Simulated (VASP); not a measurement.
Wanted: the native input for a VASP 6.6.1 run.

- Task: single point
- Functional: PBE
- Potentials or basis: VASP PAW PBE potentials, release 64 (Ac, Se)
- Cutoff: 520 eV
- k mesh: 6 × 6 × 6
- Occupations: gaussian, width 0.05 eV
- Spin: no spin polarisation
- Dipole correction: no
- Further INCAR settings: ALGO = Normal; EDIFF = 1e-06; NBANDS = 16

The structure of AcSe lies in POSCAR:

```
AcSe
1.0
    3.8665384008      0.0000000000      0.0000000000
    0.0000000000      3.8665384008      0.0000000000
    0.0000000000      0.0000000000      3.8665384008
Ac Se
1 1
Direct
    0.0000000000      0.0000000000      0.0000000000
    0.5000000000      0.5000000000      0.5000000000
```

These files were run (other wordings do the same):

INCAR

```
PREC     = Accurate       # precision mode
ENCUT    = 520            # plane-wave cutoff, eV
EDIFF    = 1E-6           # SCF threshold, eV
ISMEAR   = 0              # smearing method
SIGMA    = 0.05           # smearing width, eV
LREAL    = F              # projectors in reciprocal space
LASPH    = T              # aspherical terms in the spheres
NELM     = 100            # most SCF steps
ALGO     = Normal         # electronic algorithm
ISIF     = 2              # what is computed and relaxed
LWAVE    = F              # write WAVECAR
LCHARG   = T              # write CHGCAR
GGA      = PE             # functional
LELF     = T              # ELF
LVHAR    = T            
NBANDS   = 16             # bands
```

KPOINTS

```
Automatic mesh
0
Gamma
  6 6 6
```

Potentials or basis: VASP PAW PBE potentials, release 64 (Ac, Se).

Launch:

```sh
$ cat potpaw_PBE.64/Ac/POTCAR potpaw_PBE.64/Se/POTCAR > POTCAR
$ mpirun -np 1 vasp_std > vasp.out
```

Results of the run:

* Pressure: -0.6 GPa
* Band gap on the k mesh: zero (an odd number of electrons rules out a gap without spin polarisation)

Caveat: spin-orbit coupling is left out, which moves the levels of the heavy elements; an odd number of electrons without spin polarisation forces a metal; a magnetic or distorted state may lie lower.

It took 14 s on 1 thread of AMD EPYC 9R45 96-Core Processor (Zen 5), on a shared host, peak memory 0.16 GiB.
